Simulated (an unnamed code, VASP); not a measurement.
Two plane-wave programs on Ti

```
CELL_PARAMETERS angstrom
2.95000 0.00000 0.00000
-1.47500 2.55477 0.00000
0.00000 0.00000 4.68000
ATOMIC_POSITIONS crystal
Ti 0.33333 0.66667 0.25000
Ti 0.66667 0.33333 0.75000
```

Alike in both runs: task relaxation of cell and atoms; functional PBE; k mesh 24 × 24 × 14; occupations gaussian, width 0.1 eV; no spin polarisation.

|  | VASP | unnamed code |
| --- | --- | --- |
| version | VASP 6.6.1 | unnamed code |
| potentials or method | VASP PAW PBE potentials, release 64 (Ti_sv) | scalar-relativistic, plane waves, PAW |
| plane-wave cutoff (eV) | 500 | 420 |
| valence electrons in the cell | 24 | 24 |

```csv
,VASP,unnamed code,unnamed code less VASP
relaxed volume (Å³/atom),17.34,17.39,+0.047
relaxed length of the cell vector where the two differ most in proportion (Å),4.646,4.650,+0.0044
```

Time and hardware:

- unnamed code: 45 s of wall time on 2 threads of an Intel Xeon at 2.3 GHz, started by `dft run input.yaml --threads 2 --pin off --max-ram 8192MiB --backend cpu --events-out ev --progress --plain --runs-dir out`.

Each run was timed once on a host shared with other jobs, which can slow it. The unnamed code's time covers its whole relaxation, of 6 steps. The unnamed code was a development build.
